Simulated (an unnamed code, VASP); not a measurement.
# Two plane-wave programs on VO2

The input INCAR:

```
SYSTEM = VO2
  PREC = Accurate
  ENCUT = 600
  EDIFF = 1E-6
  ISMEAR = -1
  SIGMA = 0.1
  LREAL = .FALSE.
  LASPH = .TRUE.
  NELM = 200
  ALGO = Normal
  ISIF = 2
  LWAVE = .FALSE.
  LCHARG = .TRUE.
  ISPIN = 2
  MAGMOM = 1.5 1.5 0 0 0 0
  LORBIT = 11
  LMAXMIX = 4
  GGA = PS
  LELF = .TRUE.
  LVHAR = .TRUE.
  NBANDS = 38
  GGA_COMPAT = .FALSE.
```

KPOINTS

```
Automatic mesh
0
G
  6 6 9
  0 0 0
```

POSCAR

```
VO2
1.0
    4.5450499444      0.0000000000      0.0000000000
    0.0000000000      4.5450499444      0.0000000000
    0.0000000000      0.0000000000      2.8785316315
V O
2 4
Direct
    0.0000000000      0.0000000000      0.0000000000
    0.5000000000      0.5000000000      0.5000000000
    0.3050000000      0.3050000000      0.0000000000
    0.1950000000      0.8050000000      0.5000000000
    0.6950000000      0.6950000000      0.0000000000
    0.8050000000      0.1950000000      0.5000000000
```

Input for the unnamed code:

```yaml
crystal:
  lattice:
    - [4.5450499444456645, 0.0, 0.0]
    - [0.0, 4.5450499444456645, 0.0]
    - [0.0, 0.0, 2.878531631482254]
  atoms:
    - { symbol: V, position: [0.0, 0.0, 0.0], spin: 1.5 }
    - { symbol: V, position: [0.5, 0.5, 0.5], spin: 1.5 }
    - { symbol: O, position: [0.305, 0.305, 0.0] }
    - { symbol: O, position: [0.195, 0.805, 0.5] }
    - { symbol: O, position: [0.695, 0.695, 0.0] }
    - { symbol: O, position: [0.805, 0.195, 0.5] }
basis:
  ecutwfc: 500.0
kpoints:
  mp_grid:
    grid: [6, 6, 9]
hamiltonian:
  xc: pbesol
magnetization:
  spin_polarized: true
scf:
  occupations:
    method: fermi_dirac
```

Alike in both runs: task single point; functional PBEsol; k mesh 6 × 6 × 9; collinear spin.

```csv
,VASP,unnamed code
version,VASP 6.6.1,unnamed code
potentials or method,"VASP PAW PBE potentials, release 64 (V_sv, O), cutoff 600 eV","plane waves, PAW"
occupations,"fermi-dirac, width 0.1 eV",fermi-dirac
valence electrons in the cell,50,50
```

```csv
,VASP,unnamed code,unnamed code less VASP
net moment per atom (μB),0.33,0.33,0.000
size of the moment on the site where the two differ most (μB),1.03,0.81,-0.216
```

VASP's potentials were made for PBE, not for PBEsol. Site moments also hang on the region over which each program counts them.
